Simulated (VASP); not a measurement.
Wanted: the native input for a VASP 6.6.1 run.

```
Task                   : single point
Functional             : PBE
Dispersion             : D3(BJ)
Potentials or basis    : VASP PAW PBE potentials, release 64 (Pt, Te)
Cutoff                 : 400 eV
k mesh                 : 6 × 6 × 1
Occupations            : gaussian, width 0.1 eV
Spin                   : no spin polarisation
Dipole correction      : yes
Further INCAR settings : ALGO = Normal; EDIFF = 1e-06; NBANDS = 18; NELMDL = -8
```

The structure of Te2Pt lies in POSCAR:

```
Te2Pt
1.0
    3.7877629294      0.0000000000      0.0000000000
   -1.8938814647      3.2802989203      0.0000000000
    0.0000000000      0.0000000000     32.0000000000
Pt Te
1 2
Direct
    0.0000000000      0.0000000000      0.5000000000
    0.3333333333      0.6666666667      0.5502344271
    0.3333333333      0.6666666667      0.4497655729
```

These files were run (other wordings do the same):

INCAR

```
ALGO = Normal ; DIPOL = 0.5 0.5 0.500
EDIFF = 1E-6 ; ENCUT = 400
GGA = PE ; GGA_COMPAT = False
IDIPOL = 3 ; ISIF = 2
ISMEAR = 0 ; IVDW = 12
LASPH = True ; LCHARG = True
LDIPOL = True ; LELF = True
LREAL = False ; LVACPOTAV = True
LVHAR = True ; LWAVE = False
NBANDS = 18 ; NELM = 120
NELMDL = -8 ; PREC = Accurate
SIGMA = 0.1
```

KPOINTS

```
k-points
0
Gamma
  6 6 1
```

Potentials or basis: VASP PAW PBE potentials, release 64 (Pt, Te).

Launch:

```sh
$ cat potpaw_PBE.64/Pt/POTCAR potpaw_PBE.64/Te/POTCAR > POTCAR
$ mpirun -np 1 vasp_std > vasp.out
```

Results of the run:

```yaml
Largest_force: 0.020 eV/Å
Band_gap_on_the_k_mesh: zero (bands 11 and 12 overlap by 1.30 eV)
Dispersion_energy_per_atom: -0.366 eV
```

Caveat: spin-orbit coupling is left out, which moves the levels of the heavy elements.

Run time: 97 s on 1 thread of Intel Xeon 8481C, on a shared host, peak memory 0.42 GiB.
